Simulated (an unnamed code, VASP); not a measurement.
## Two plane-wave programs on BeGa2

The input INCAR:

```
SYSTEM = BeGa2
PREC     = Accurate       ! precision mode
ENCUT    = 520            ! plane-wave cutoff, eV
EDIFF    = 1E-6           ! SCF threshold, eV
ISMEAR   = 0              ! smearing method
SIGMA    = 0.1            ! smearing width, eV
LREAL    = .FALSE.        ! projectors in reciprocal space
LASPH    = .TRUE.         ! aspherical terms in the spheres
NELM     = 80             ! most SCF steps
ALGO     = Normal         ! electronic algorithm
ISIF     = 2              ! what is computed and relaxed
LWAVE    = .FALSE.        ! write WAVECAR
LCHARG   = .FALSE.        ! write CHGCAR
GGA      = PE             ! functional
NBANDS   = 21             ! bands
```

Contents of KPOINTS:

```
regular mesh
0
G
  6 6 6
  0 0 0
```

File POSCAR:

```
BeGa2
1.0
    4.2814731340      0.0000000000      0.0000000000
   -2.1407365670      3.7078644998      0.0000000000
    0.0000000000      0.0000000000      2.7216920133
Be Ga
1 2
Direct
    0.0000000000      0.0000000000      0.0000000000
    0.3333333333      0.6666666667      0.5000000000
    0.6666666667      0.3333333333      0.5000000000
```

Input for the unnamed code:

```yaml
crystal:
  lattice:
    - [4.281473134, 0.0, 0.0]
    - [-2.140736567, 3.7078644998, 0.0]
    - [0.0, 0.0, 2.7216920133]
  atoms:
    - { symbol: Be, position: [0.0, 0.0, 0.0] }
    - { symbol: Ga, position: [0.3333333333, 0.6666666667, 0.5] }
    - { symbol: Ga, position: [0.6666666667, 0.3333333333, 0.5] }
basis:
  ecutwfc: 420
kpoints:
  mp_grid: { grid: [6, 6, 6] }
hamiltonian:
  xc: pbe
scf:
  occupations: { method: gaussian, width: 0.1 }
  lower_state_search: "off"
output:
  forces: true
  stress: true
  eigenvalues: true
```

Alike in both runs: task single point; functional PBE; k mesh 6 × 6 × 6; occupations gaussian, width 0.1 eV; no spin polarisation.

|  | VASP | unnamed code |
| --- | --- | --- |
| version | VASP 6.6.1 | unnamed code |
| potentials or method | VASP PAW PBE potentials, release 64 (Be, Ga_d) | scalar-relativistic, plane waves, PAW |
| plane-wave cutoff (eV) | 520 | 420 |
| valence electrons in the cell | 28 | 28 |

|  | VASP | unnamed code | unnamed code less VASP |
| --- | --- | --- | --- |
| gap on the k mesh at the Fermi level (eV) | none | none | - |
| pressure (GPa) | 6.4 | 6.3 | -0.15 |
| traceless stress, the component that is largest in VASP (GPa) | -2.33 | -2.26 | +0.075 |

A gap of «none» marks a metal or a gap that the smearing closes. With one functional, cell and mesh, what is left measures potentials, basis and numerics.

The k mesh is coarse, so the values compare programs but aren't converged.

Run times:

|  | unnamed code | VASP |
| --- | --- | --- |
| wall time | 1.6 s | not given |
| run on | 1 thread | 1 core |
| processor | Arm Neoverse V1 | Intel Xeon 6975P-C (Granite Rapids) |
| launch command | `dft run input.yaml --threads 1 --pin off --max-ram 2560MiB --backend cpu --events-out ev --progress --plain --runs-dir out` | `mpirun -np 1 vasp_std > vasp.out` |

Each run was timed once on a host shared with other jobs, which can slow it. A time includes anything else that the run computed. The unnamed code was a development build. These times show the scale of the cost.
